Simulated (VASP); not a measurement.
Write the native input for VASP 6.6.1 that does the following.

| Property | Result |
| --- | --- |
| Task | single point |
| Functional | PBEsol |
| Potentials or basis | VASP PAW PBE potentials, release 64 (K_sv, Zr_sv, S) |
| Cutoff | 500 eV |
| k mesh | 2 × 4 × 4 |
| Occupations | fermi-dirac, width 0.05 eV |
| Spin | no spin polarisation |
| Dipole correction | no |
| Further INCAR settings | ALGO = Normal; EDIFF = 1e-06; NBANDS = 60 |

The structure of K2ZrS3 lies in POSCAR:

```
K2ZrS3
1.0
   13.3097193402     -5.5697341893      2.6484349334
    6.0673058569      0.9165565658      1.4547951338
   -4.8002392030      0.9301733777      5.7742187980
K Zr S
4 2 6
Direct
    0.3389072140      0.4124553744      0.8547512573
    0.1615141790      0.4124673003      0.1451530644
    0.8388953870      0.4124831713      0.8547464661
    0.6615281755      0.4124426936      0.1451568973
    0.0003295120      0.3473997658      0.4999598042
    0.5003237275      0.3473996201      0.4999451473
    0.5002025843      0.9793967516      0.4999469404
    0.3145638819      0.9217744962      0.7569131341
    0.1861425161     -0.0783357655      0.2429863175
    1.0002153295      0.9793810388      0.4999584399
    0.8145569945      0.9217814198      0.7569116925
    0.6861530908     -0.0783540627      0.2429862192
```

These files were run (other wordings do the same):

INCAR

```
ALGO = Normal
EDIFF = 1E-6
ENCUT = 500
GGA = PS
GGA_COMPAT = F
ISIF = 2
ISMEAR = -1
LASPH = T
LCHARG = T
LELF = T
LREAL = F
LVHAR = T
LWAVE = F
NBANDS = 60
NELM = 120
PREC = Accurate
SIGMA = 0.05
```

KPOINTS

```
k-points
0
Gamma
  2 4 4
```

Potentials or basis: VASP PAW PBE potentials, release 64 (K_sv, Zr_sv, S).

Run with:

```sh
$ cat potpaw_PBE.64/K_sv/POTCAR potpaw_PBE.64/Zr_sv/POTCAR potpaw_PBE.64/S/POTCAR > POTCAR
$ mpirun -np 1 vasp_std > vasp.out
```

Results of the run:

```yaml
Pressure: 0.1 GPa
Largest_force: 0.012 eV/Å
Band_gap_on_the_k_mesh: 1.77 eV
```

Caveat: the k points lie up to 0.49 Å⁻¹ apart; the PAW data sets were made with another functional, which shifts forces and pressure a little.

Run time: 9.3 min on 1 thread of AMD EPYC 9R45 96-Core Processor (Zen 5), on a shared host, peak memory 0.74 GiB.
